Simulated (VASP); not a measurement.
# Si4Cl in VASP: further runs

Si4Cl is run at these levels: PBE+D3(BJ); tasks: single point.

Program: VASP 6.6.1. These are calculated values, not measurements. Logs are shortened: lines on timing, memory, paths and dates and some standing lists are left out, and cuts for length are marked.

## (1) The cell of the first run

The cell holds a slab with vacuum, 5 atoms: a = 3.833 Å, b = 3.833 Å, c = 21.008 Å, α = 90.00°, β = 90.00°, γ = 120.00°.

## (2) Single point, PBE+D3(BJ), collinear spin

Input file INCAR:

```
SYSTEM = Si4Cl
PREC = Accurate ; ENCUT = 400
EDIFF = 1E-6 ; ISMEAR = 0
SIGMA = 0.05 ; LREAL = .False.
LASPH = .True. ; NELM = 200
ALGO = Normal ; ISIF = 2
LWAVE = .False. ; LCHARG = .True.
ISPIN = 2 ; MAGMOM = 0 0 0 0 1
LORBIT = 11 ; LDIPOL = .True.
IDIPOL = 3 ; DIPOL = 0.5 0.5 0.330
GGA = PE ; IVDW = 12
LELF = .True. ; LVHAR = .True.
LVACPOTAV = .True. ; NBANDS = 24
GGA_COMPAT = .False. ; NELMDL = -8
```

Input file KPOINTS:

```
Automatic mesh
0
Gamma
  9 9 1
  0 0 0
```

Input file POSCAR:

```
Si4Cl
1.0
    3.8333442603      0.0000000000      0.0000000000
   -1.9166721302      3.3197735109      0.0000000000
    0.0000000000      0.0000000000     21.0083834853
Si Cl
4 1
Direct
    0.3333333333      0.6666666667      0.1904001801
    0.0000000000      0.0000000000      0.2276461739
    0.0000000000      0.0000000000      0.3452231042
    0.6666666667      0.3333333333      0.3764394101
    0.6666666667      0.8333333333      0.5097195361
```

Potentials or basis: VASP PAW PBE potentials, release 64 (Si, Cl).

On the command line:

```
> cat potpaw_PBE.64/Si/POTCAR potpaw_PBE.64/Cl/POTCAR > POTCAR
> mpirun -np 1 vasp_std > vasp.out
```

OUTCAR:

```text
SYSTEM = Si4Cl
   PREC = Accurate
   ENCUT = 400
   EDIFF = 1E-6
   ISMEAR = 0
   LREAL = .False.
   LASPH = .True.
   NELM = 200
   ISIF = 2
   ISPIN = 2
   LORBIT = 11
   GGA = PE
   IVDW = 12
   NELMDL = -8
 IVDW          = 12

 ion  position               nearest neighbor table
   1  0.333  0.667  0.190-   2 2.35   2 2.35   2 2.35
   2  0.000  0.000  0.228-   1 2.35   1 2.35   1 2.35   3 2.47
   3  0.000  0.000  0.345-   4 2.31   4 2.31   4 2.31   2 2.47
   4  0.667  0.333  0.376-   3 2.31   3 2.31   3 2.31
   5  0.667  0.833  0.510-

  LATTYP: Found a hexagonal cell.
 ALAT       =     3.8333442603
 C/A-ratio  =     5.4804322437

  Lattice vectors:

 A1 = (   3.8333442603,   0.0000000000,   0.0000000000)
 A2 = (  -1.9166721302,   3.3197735109,   0.0000000000)
 A3 = (   0.0000000000,   0.0000000000,  21.0083834853)

Analysis of symmetry for initial positions (statically):
=====================================================================
 Subroutine PRICEL returns:
 Original cell was already a primitive cell.

 Routine SETGRP: Setting up the symmetry group for a
 hexagonal supercell.

 Subroutine GETGRP returns: Found  2 space group operations
 (whereof  2 operations were pure point group operations)
 out of a pool of 24 trial point group operations.

The static configuration has the point symmetry C_1h.

Analysis of symmetry for dynamics (positions and initial velocities):
=====================================================================
 Subroutine PRICEL returns:
 Original cell was already a primitive cell.

 Routine SETGRP: Setting up the symmetry group for a
 hexagonal supercell.

 Subroutine GETGRP returns: Found  2 space group operations
 (whereof  2 operations were pure point group operations)
 out of a pool of 24 trial point group operations.

The dynamic configuration has the point symmetry C_1h.

Analysis of structural, dynamic, and magnetic symmetry:
=====================================================================
 Subroutine PRICEL returns:
 Original cell was already a primitive cell.

 Routine SETGRP: Setting up the symmetry group for a
 hexagonal supercell.

 Subroutine GETGRP returns: Found  2 space group operations
 (whereof  2 operations were pure point group operations)
 out of a pool of 24 trial point group operations.

The overall configuration has the point symmetry C_1h.

 Subroutine INISYM returns: Found  2 space group operations
 (whereof  2 operations are pure point group operations),
 and found     1 'primitive' translations

----------------------------------------------------------------------------------------

                                     Primitive cell

  volume of cell :     267.3492

  direct lattice vectors                    reciprocal lattice vectors
     3.833344260  0.000000000  0.000000000     0.260868822  0.150612684  0.000000000
    -1.916672130  3.319773511  0.000000000     0.000000000  0.301225369  0.000000000
     0.000000000  0.000000000 21.008383485     0.000000000  0.000000000  0.047600045

  length of vectors
     3.833344260  3.833344260 21.008383485     0.301225369  0.301225369  0.047600045

  position of ions in fractional coordinates (direct lattice)
     0.333333333  0.666666667  0.190400180
     0.000000000  0.000000000  0.227646174
     0.000000000  0.000000000  0.345223104
     0.666666667  0.333333333  0.376439410
     0.666666667  0.833333333  0.509719536

  ion indices of the primitive-cell ions
   primitive index   ion index
                 1           1
                 2           2
                 3           3
                 4           4
                 5           5

----------------------------------------------------------------------------------------

 KPOINTS: Automatic mesh

Automatic generation of k-mesh.
 Grid dimensions read from file:
 generate k-points for:    9    9    1

 Generating k-lattice:

[... 22 lines left out ...]
  0.000000  0.222222  0.000000      4.000000
  0.333333  0.000000  0.000000      2.000000
[... 16 lines left out ...]
 -0.222222 -0.444444  0.000000      4.000000
  0.444444  0.333333  0.000000      4.000000
   k-points           NKPTS =     25   k-points in BZ     NKDIM =     25   number of bands    NBANDS=     24
   number of dos      NEDOS =    301   number of ions     NIONS =      5
   total plane-waves  NPLWV = 109760
   dimension x,y,z NGX =    28 NGY =   28 NGZ =  140
   dimension x,y,z NGXF=    56 NGYF=   56 NGZF=  280
   ions per type =               4   1
   NGX,Y,Z   is equivalent  to a cutoff of  12.14, 12.14, 11.08 a.u.
   NGXF,Y,Z  is equivalent  to a cutoff of  24.29, 24.29, 22.16 a.u.
 SYSTEM =  Si4Cl
   PREC   = accura    normal or accurate (medium, high low for compatibility)
   ISTART =      0    job   : 0-new  1-cont  2-samecut
   ICHARG =      2    charge: 1-file 2-atom 10-const
   ISPIN  =      2    spin polarized calculation?
   LNONCOLLINEAR =      F non collinear calculations
   LSORBIT =      F    spin-orbit coupling
   LASPH  =      T    aspherical Exc in radial PAW
   ENCUT  =  400.0 eV  29.40 Ry    5.42 a.u.   6.25  6.25 34.26*2*pi/ulx,y,z
   NELM   =    200;   NELMIN=  2; NELMDL= -8     # of ELM steps
   EDIFF  = 0.1E-05   stopping-criterion for ELM
   LREAL  =      F    real-space projection
   EDIFFG = 0.1E-04   stopping-criterion for IOM
   NSW    =      0    number of steps for IOM
   IBRION =     -1    ionic relax: 0-MD 1-quasi-New 2-CG
   NFREE  =      0    steps in history (QN), initial steepest desc. (CG)
   ISIF   =      2    stress and relaxation
   ISYM   =      2    0-nonsym 1-usesym 2-fastsym
   POTIM  = 0.5000    time-step for ionic-motion
   TEBEG  =    0.0;   TEEND  =   0.0 temperature during run
   PSTRESS=    0.0 pullay stress
   NELECT =      23.0000    total number of electrons
   NUPDOWN=      -1.0000    fix difference up-down
   EMIN   =  10.00;   EMAX   =-10.00  energy-range for DOS
   EFERMI =   0.00;   METHOD = LEGACY
   ISMEAR =     0;   SIGMA  =   0.05  broadening in eV -4-tet -1-fermi 0-gaus
   EFERMI_NEDOS =   21; number of points for ismear=-14 and -15
   IALGO  =     38    algorithm
   IMIX   =      4    mixing-type and parameters
     AMIX     =   0.40;   BMIX     =  1.00
     AMIX_MAG =   1.60;   BMIX_MAG =  1.00
  volume/ion in A,a.u.               =      53.47       360.83
  Fermi-wavevector in a.u.,A,eV,Ry     =   0.722700  1.365704  7.106251  0.522295
  Thomas-Fermi vector in A             =   1.812729
   LORBIT       =     11    0 simple, 1 ext, 2 COOP (PROOUT), +10 PAW based schemes
   GGA     = PE    functional components
   LHFCALC =     F    Hartree Fock is set to
   AEXX    =    0.0000 exact exchange contribution
   IVDW    =    12    specifies the selected vdW correction
   LEPSILON=     F    determine dielectric tensor
   LRPA    =     F    only Hartree local field effects (RPA)
 spin polarized calculation
 Gauss-broadening in eV      SIGMA  =   0.05
  energy-cutoff  :      400.00
  volume of cell :      267.35
 maximum number of plane-waves:      4893
 NGX is ok and might be reduce to    28

 dipolmoment           0.000000      0.000000     -0.009188 electrons x Angstroem

 number of electron      23.0000000 magnetization       0.9999363

 dipolmoment           0.000000      0.000000      0.223193 electrons x Angstroem

 Free energy of the ion-electron system (eV)
  ---------------------------------------------------
  ext. energy  EPLUGINS =         0.00000000
  ---------------------------------------------------
  free energy    TOTEN  =       -21.17493621 eV

  energy without entropy =      -21.17167955  energy(sigma->0) =      -21.17330788

 E-fermi :  -2.1079     XC(G=0):  -4.3850

 val. band max:       -2.1221851367   @ k =   0.2222   0.0000   0.0000
 cond. band min:      -2.1012252513   @ k =   0.1111   0.1111   0.0000
 fundamental gap:      0.0209598855
 Fermi energy:        -2.1079315345

 spin component 1

 k-point     1 :       0.0000    0.0000    0.0000
  band No.  band energies     occupation
      1     -15.2456      1.00000
      2     -13.5780      1.00000
      3     -12.4160      1.00000
      4      -7.2746      1.00000
      5      -4.1924      1.00000
      6      -3.1937      1.00000
[... 613 lines left out ...]
     22       5.6447      0.00000
     23       6.1002      0.00000

 [... further k-points ...]

 spin component 2

 k-point     1 :       0.0000    0.0000    0.0000
  band No.  band energies     occupation
      1     -14.8380      1.00000
      2     -13.4926      1.00000
      3     -12.2980      1.00000
      4      -7.0669      1.00000
      5      -3.8829      1.00000
      6      -3.1394      1.00000
[... 613 lines left out ...]
     22       5.8945      0.00000
     23       6.2620      0.00000

 [... further k-points ...]

 [bands above 23 left out]

------------------------ aborting loop because EDIFF is reached ----------------------------------------

 Edisp (eV)   -1.21235

 E8    (eV) :    -0.5125

  FORCE on cell =-STRESS in cart. coord.  units (eV):
  Direction    XX          YY          ZZ          XY          YZ          ZX
  --------------------------------------------------------------------------------------
  -------------------------------------------------------------------------------------
  Total      -0.32179    -0.80094    -5.15955     0.41496    -0.11243    -0.19473
  in kB      -1.92842    -4.79990   -30.92027     2.48677    -0.67377    -1.16701
  external pressure =      -12.55 kB  Pullay stress =        0.00 kB

 VOLUME and BASIS-vectors are now :
 -----------------------------------------------------------------------------
  energy-cutoff  :      400.00
  volume of cell :      267.35
      direct lattice vectors                 reciprocal lattice vectors
     3.833344260  0.000000000  0.000000000     0.260868822  0.150612684  0.000000000
    -1.916672130  3.319773511  0.000000000     0.000000000  0.301225369  0.000000000
     0.000000000  0.000000000 21.008383485     0.000000000  0.000000000  0.047600045

 POSITION                                       TOTAL-FORCE (eV/Angst)
 -----------------------------------------------------------------------------------
     -0.00000      2.21318      4.00000         0.006658      0.003844      0.476057
      0.00000      0.00000      4.78248         0.035540      0.020519     -0.138060
      0.00000      0.00000      7.25258        -0.015940     -0.009203     -0.123659
      1.91667      1.10659      7.90838        -0.001982     -0.001144      1.141064
      0.95834      2.76648     10.70838        -0.024275     -0.014015     -1.355401
 -----------------------------------------------------------------------------------
    total drift:                               -0.000029     -0.000016     -0.000010

  FREE ENERGIE OF THE ION-ELECTRON SYSTEM (eV)
  ---------------------------------------------------
  free  energy   TOTEN  =       -22.3872853477 eV

  energy  without entropy=      -22.3840286781  energy(sigma->0) =      -22.38565701

 vacuum level on the upper side and lower side of the slab         5.878         2.704

 total charge

# of ion       s       p       d       tot
------------------------------------------
    1        0.798   0.851   0.000   1.649
    2        0.765   0.895   0.000   1.660
    3        0.767   0.917   0.000   1.684
    4        0.795   0.821   0.000   1.616
    5        1.619   3.329   0.000   4.948
--------------------------------------------------
tot          4.744   6.814   0.000  11.558

 magnetization (x)

# of ion       s       p       d       tot
------------------------------------------
    1        0.026   0.135   0.000   0.161
    2        0.002   0.004   0.000   0.006
    3        0.005   0.030   0.000   0.035
    4        0.002  -0.001   0.000   0.002
    5        0.006   0.314   0.000   0.320
--------------------------------------------------
tot          0.041   0.482   0.000   0.523
```

Wall time 12 min (1 thread of Oxide Virtual Turin-like, shared host); peak memory 0.46 GiB.

Results:

| Item | Value |
| --- | --- |
| Free energy | -22.3873 eV |
| Largest force | 1.356 eV/Å |
| Band gap on the k mesh | zero (filled and empty bands overlap) |
| Net moment | 1.00 μB per cell |
| Site moments | Si +0.16, +0.01, +0.04, +0.00; Cl +0.32 μB |
| Valence electrons inside the program's atomic spheres | Si 1.65, 1.66, 1.68, 1.62; Cl 4.95 |
| Dispersion energy per atom | -0.242 eV |

Forces on the atoms (eV/Å):
```
Si   0.007  0.004  0.476
Si   0.036  0.021 -0.138
Si  -0.016 -0.009 -0.124
Si  -0.002 -0.001  1.141
Cl  -0.024 -0.014 -1.355
```

Levels at points of the mesh, in eV from the Fermi level:
Spin up:
| k point | band 9 | band 10 | band 11 | band 12 | band 13 | band 14 | band 15 | band 16 |
| --- | --- | --- | --- | --- | --- | --- | --- | --- |
| (0.00, 0.00, 0.00) | -0.40 | -0.34 | -0.22 | -0.22 | 1.51 | 2.45 | 2.71 | 3.15 |
Spin down:
```
           k point  band 8  band 9  band 10  band 11  band 12  band 13  band 14  band 15
(0.00, 0.00, 0.00)   -0.26   -0.25    -0.21     0.13     0.23     1.66     2.58     2.99
```

## (3) Single point, PBE+D3(BJ), collinear spin

Input file INCAR:

```
SYSTEM = Si4Cl
PREC = Accurate
ENCUT = 400
EDIFF = 1E-6
ISMEAR = 0
SIGMA = 0.05
LREAL = .FALSE.
LASPH = .TRUE.
NELM = 200
ALGO = Normal
ISIF = 2
LWAVE = .FALSE.
LCHARG = .FALSE.
ISPIN = 2
MAGMOM = 0 0 0 0 1
LORBIT = 11
LDIPOL = .TRUE.
IDIPOL = 3
DIPOL = 0.5 0.5 0.330
GGA = PE
IVDW = 12
NBANDS = 24
GGA_COMPAT = .FALSE.
NELMDL = -8
```

Input file KPOINTS:

```
regular mesh
0
G
  9 9 1
  0 0 0
```

Changes to POSCAR since step 2:

```diff
@@ -12,2 +12,2 @@
     0.6666666667      0.3333333333      0.3764394101
-    0.6666666667      0.8333333333      0.5097195361
+    0.8333333333      0.6666666667      0.5097195361
```

Potentials or basis: VASP PAW PBE potentials, release 64 (Si, Cl).

On the command line:

```
> cat potpaw_PBE.64/Si/POTCAR potpaw_PBE.64/Cl/POTCAR > POTCAR
> mpirun -np 1 vasp_std > vasp.out
```

Run time: 17 min. Hardware: 1 thread of Oxide Virtual Turin-like, shared host; peak memory 0.45 GiB.

The run converged. Its results:

* Free energy: -22.6614 eV
* Largest force: 1.882 eV/Å
* Band gap on the k mesh: zero (filled and empty bands overlap)
* Net moment: 1.00 μB per cell
* Site moments: Si +0.18, +0.01, +0.04 (each value once); Cl +0.25 μB
* Valence electrons inside the program's atomic spheres: Si 1.65, 1.66, 1.69, 1.61; Cl 4.95
* Dispersion energy per atom: -0.240 eV

Forces on the atoms (eV/Å):
```
Si   0.000  0.011  0.466
Si   0.000  0.075 -0.072
Si   0.000 -0.124 -0.245
Si   0.000  0.622  1.640
Cl   0.000 -0.584 -1.789
```

Levels at points of the mesh, in eV from the Fermi level:
Spin up:
```
           k point  band 9  band 10  band 11  band 12  band 13  band 14  band 15  band 16
(0.00, 0.00, 0.00)   -0.32    -0.29    -0.21    -0.19     1.55     2.59     2.73     3.12
```
Spin down:
| k point | band 9 | band 10 | band 11 | band 12 | band 13 | band 14 |
| --- | --- | --- | --- | --- | --- | --- |
| (0.00, 0.00, 0.00) | -0.20 | -0.09 | 0.06 | 0.17 | 1.71 | 2.76 |

The gap in the log of VASP goes by the Fermi energy; the results here count the filled bands.